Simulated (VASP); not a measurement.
# TiAl (P4/mmm) in VASP: single point with PBEsol

Aim: the single point of TiAl with PBEsol.

Program: VASP 6.6.1. These are calculated values, not measurements. Logs are shortened: lines on timing, memory, paths and dates and some standing lists are left out, and cuts for length are marked.

### Step 1. The cell of the first run

The structure is tetragonal, space group P4/mmm (No. 123). Conventional cell: a = 3.332 Å, b = 3.332 Å, c = 2.832 Å, α = 90.00°, β = 90.00°, γ = 90.00°. Ti (site symmetry 4/mmm) has 8 Al at 2.75 Å and 6 Ti at 2.83 to 3.33 Å within 3.6 Å. Al (site symmetry 4/mmm) has 8 Ti at 2.75 Å and 6 Al at 2.83 to 3.33 Å within 3.6 Å.

### Step 2. Single point, PBEsol

INCAR reads:

```
PREC = Accurate ; ENCUT = 500
EDIFF = 1E-6 ; ISMEAR = 0
SIGMA = 0.15 ; LREAL = False
LASPH = True ; NELM = 120
ALGO = Normal ; ISIF = 2
LWAVE = False ; LCHARG = False
GGA = PS ; NBANDS = 14
GGA_COMPAT = False
```

KPOINTS reads:

```
regular mesh
0
Gamma
  22 22 22
```

POSCAR reads:

```
TiAl
1.0
    3.3321861258      0.0000000000      0.0000000000
    0.0000000000      3.3321861258      0.0000000000
    0.0000000000      0.0000000000      2.8323582070
Ti Al
1 1
Direct
    0.0000000000      0.0000000000      0.0000000000
    0.5000000000      0.5000000000      0.5000000000
```

Potentials or basis: VASP PAW PBE potentials, release 64 (Ti_sv, Al).

The run is started by

```
$ cat potpaw_PBE.64/Ti_sv/POTCAR potpaw_PBE.64/Al/POTCAR > POTCAR
$ mpirun -np 1 vasp_std > vasp.out
```

OUTCAR:

```text
PREC = Accurate
   ENCUT = 500
   EDIFF = 1E-6
   ISMEAR = 0
   LREAL = False
   LASPH = True
   NELM = 120
   ISIF = 2
   GGA = PS

 ion  position               nearest neighbor table
   1  0.000  0.000  0.000-   2 2.75   2 2.75   2 2.75   2 2.75   2 2.75   2 2.75   2 2.75   2 2.75

   2  0.500  0.500  0.500-   1 2.75   1 2.75   1 2.75   1 2.75   1 2.75   1 2.75   1 2.75   1 2.75

  LATTYP: Found a simple tetragonal cell.
 ALAT       =     3.3321861258
 C/A-ratio  =     0.8500000000

  Lattice vectors:

 A1 = (   3.3321861258,   0.0000000000,   0.0000000000)
 A2 = (   0.0000000000,   3.3321861258,   0.0000000000)
 A3 = (   0.0000000000,   0.0000000000,   2.8323582070)

Analysis of symmetry for initial positions (statically):
=====================================================================
 Subroutine PRICEL returns:
 Original cell was already a primitive cell.

 Routine SETGRP: Setting up the symmetry group for a
 simple tetragonal supercell.

 Subroutine GETGRP returns: Found 16 space group operations
 (whereof 16 operations were pure point group operations)
 out of a pool of 16 trial point group operations.

The static configuration has the point symmetry D_4h.

Analysis of symmetry for dynamics (positions and initial velocities):
=====================================================================
 Subroutine PRICEL returns:
 Original cell was already a primitive cell.

 Routine SETGRP: Setting up the symmetry group for a
 simple tetragonal supercell.

 Subroutine GETGRP returns: Found 16 space group operations
 (whereof 16 operations were pure point group operations)
 out of a pool of 16 trial point group operations.

The dynamic configuration has the point symmetry D_4h.

 Subroutine INISYM returns: Found 16 space group operations
 (whereof 16 operations are pure point group operations),
 and found     1 'primitive' translations

----------------------------------------------------------------------------------------

                                     Primitive cell

  volume of cell :      31.4490

  direct lattice vectors                    reciprocal lattice vectors
     3.332186126  0.000000000  0.000000000     0.300103284  0.000000000  0.000000000
     0.000000000  3.332186126  0.000000000     0.000000000  0.300103284  0.000000000
     0.000000000  0.000000000  2.832358207     0.000000000  0.000000000  0.353062687

  length of vectors
[... 91 lines left out ...]
   TEBEG  =    0.0;   TEEND  =   0.0 temperature during run
   PSTRESS=    0.0 pullay stress
   NELECT =      15.0000    total number of electrons
   NUPDOWN=      -1.0000    fix difference up-down
   EMIN   =  10.00;   EMAX   =-10.00  energy-range for DOS
   EFERMI =   0.00;   METHOD = LEGACY
   ISMEAR =     0;   SIGMA  =   0.15  broadening in eV -4-tet -1-fermi 0-gaus
   EFERMI_NEDOS =   21; number of points for ismear=-14 and -15
   IALGO  =     38    algorithm
   IMIX   =      4    mixing-type and parameters
     AMIX     =   0.40;   BMIX     =  1.00
     AMIX_MAG =   1.60;   BMIX_MAG =  1.00
  volume/ion in A,a.u.               =      15.72       106.11
  Fermi-wavevector in a.u.,A,eV,Ry     =   1.279096  2.417140 22.260297  1.636086
  Thomas-Fermi vector in A             =   2.411601
   LORBIT       =      0    0 simple, 1 ext, 2 COOP (PROOUT), +10 PAW based schemes
   GGA     = PS    functional components
   LHFCALC =     F    Hartree Fock is set to
   AEXX    =    0.0000 exact exchange contribution
   IVDW    =     0    specifies the selected vdW correction
   LEPSILON=     F    determine dielectric tensor
   LRPA    =     F    only Hartree local field effects (RPA)
 non-spin polarized calculation
 Gauss-broadening in eV      SIGMA  =   0.15
  energy-cutoff  :      500.00
  volume of cell :       31.45
 maximum number of plane-waves:       824
   NGX = 13   NGY = 13   NGZ = 11

 number of electron      15.0000000 magnetization

 Free energy of the ion-electron system (eV)
  ---------------------------------------------------
  ext. energy  EPLUGINS =         0.00000000
  ---------------------------------------------------
  free energy    TOTEN  =       -12.99893751 eV

  energy without entropy =      -12.96969473  energy(sigma->0) =      -12.98431612

 E-fermi :   8.8035     XC(G=0): -11.2740

 val. band max:        8.8030388407   @ k =   0.3636   0.1818   0.3182
 cond. band min:       8.8072835423   @ k =   0.0909   0.0000   0.3636
 fundamental gap:      0.0042447015
 Fermi energy:         8.8034978947

 k-point     1 :       0.0000    0.0000    0.0000
  band No.  band energies     occupation
      1     -47.7049      2.00000
      2     -24.0795      2.00000
      3     -24.0795      2.00000
      4     -23.7745      2.00000
      5      -0.4752      2.00000
      6       7.1961      2.00000
      7       7.5067      2.00000
      8      10.1770      0.00000
      9      11.1777      0.00000
     10      11.1777      0.00000
     11      11.9856      0.00000
     12      11.9856      0.00000
     13      16.8218      0.00000
     14      16.9472      0.00000
[... 377 lines left out ...]
      1     -47.7035      2.00000
      2     -24.0886      2.00000
      3     -24.0874      2.00000
      4     -23.7733      2.00000
      5      -0.2365      2.00000
      6       7.0814      2.00000
      7       7.4758      2.00000
      8       9.5736      0.00000
      9      11.0827      0.00000
     10      11.1270      0.00000
     11      11.9784      0.00000
     12      12.1044      0.00000
     13      17.1869      0.00000
     14      17.3791      0.00000

 [... further k-points ...]

------------------------ aborting loop because EDIFF is reached ----------------------------------------

  FORCE on cell =-STRESS in cart. coord.  units (eV):
  Direction    XX          YY          ZZ          XY          YZ          ZX
  --------------------------------------------------------------------------------------
  -------------------------------------------------------------------------------------
  Total        0.1273972      0.1273972      0.2985178      0.0000000      0.0000000      0.0000000
  in kB        6.4902848      6.4902848     15.2080698      0.0000000      0.0000000      0.0000000
  external PRESSURE =       9.3962132 kB  Pullay stress =       0.0000000 kB

 VOLUME and BASIS-vectors are now :
 -----------------------------------------------------------------------------
  energy-cutoff  :      500.00
  volume of cell :       31.45
      direct lattice vectors                 reciprocal lattice vectors
     3.332186126  0.000000000  0.000000000     0.300103284  0.000000000  0.000000000
     0.000000000  3.332186126  0.000000000     0.000000000  0.300103284  0.000000000
     0.000000000  0.000000000  2.832358207     0.000000000  0.000000000  0.353062687

 POSITION                                       TOTAL-FORCE (eV/Angst)
 -----------------------------------------------------------------------------------
      0.00000      0.00000      0.00000         0.000000      0.000000      0.000000
      1.66609      1.66609      1.41618         0.000000      0.000000      0.000000
 -----------------------------------------------------------------------------------
    total drift:                               -0.000000      0.000000      0.000000

  FREE ENERGIE OF THE ION-ELECTRON SYSTEM (eV)
  ---------------------------------------------------
  free  energy   TOTEN  =       -12.9989375082 eV

  energy  without entropy=      -12.9696947319  energy(sigma->0) =      -12.98431612
```

OSZICAR:

```text
N       E                     dE             d eps       ncg     rms          rms(c)
DAV:   1     0.978120782882E+02    0.97812E+02   -0.69288E+03 26262   0.106E+03
DAV:   2    -0.916876616517E+01   -0.10698E+03   -0.10298E+03 27156   0.296E+02
DAV:   3    -0.145150450351E+02   -0.53463E+01   -0.52072E+01 39620   0.640E+01
DAV:   4    -0.146683401093E+02   -0.15330E+00   -0.15287E+00 29722   0.970E+00
DAV:   5    -0.146737948317E+02   -0.54547E-02   -0.54529E-02 38368   0.173E+00    0.104E+01
DAV:   6    -0.130783914707E+02    0.15954E+01   -0.50892E+00 29796   0.308E+01    0.287E+00
DAV:   7    -0.130095060239E+02    0.68885E-01   -0.42044E-01 29174   0.837E+00    0.187E+00
DAV:   8    -0.130016910022E+02    0.78150E-02   -0.59792E-02 35048   0.255E+00    0.555E-01
DAV:   9    -0.129991020130E+02    0.25890E-02   -0.14923E-02 30050   0.172E+00    0.253E-01
DAV:  10    -0.129989420798E+02    0.15993E-03   -0.87222E-04 29890   0.375E-01    0.914E-02
DAV:  11    -0.129989326598E+02    0.94200E-05   -0.33009E-04 37176   0.184E-01    0.428E-02
DAV:  12    -0.129989379558E+02   -0.52960E-05   -0.17632E-05 28296   0.473E-02    0.116E-02
DAV:  13    -0.129989375082E+02    0.44756E-06   -0.28162E-06 31066   0.229E-02
   1 F= -.12998938E+02 E0= -.12984316E+02  d E =-.292428E-01
```

Wall time 6 min (1 thread of Oxide Virtual Turin-like, shared host); peak memory 0.45 GiB.

Results:

| Quantity | Value |
| --- | --- |
| Free energy | -12.9989 eV |
| Pressure | 0.9 GPa |
| Band gap on the k mesh | zero (an odd number of electrons rules out a gap without spin polarisation) |

Levels at points of the mesh, in eV from the Fermi level:
```csv
k point,band 5,band 6,band 7,band 8,band 9,band 10
"(0.00, 0.00, 0.00)",-9.28,-1.61,-1.30,1.37,2.37,2.37
"(0.50, 0.00, 0.00)",-6.47,-5.28,-0.70,-0.45,1.51,2.49
"(0.50, 0.50, 0.00)",-5.66,-2.53,-2.53,-1.66,1.75,1.75
"(0.00, 0.00, 0.50)",-4.84,-4.78,-0.30,-0.30,-0.13,1.86
"(0.50, 0.00, 0.50)",-4.53,-2.14,-1.19,-1.12,0.19,0.64
"(0.50, 0.50, 0.50)",-3.01,-2.98,-2.98,1.06,2.66,2.93
```

Caveat: the PAW data sets were made with another functional, which shifts forces and pressure a little.
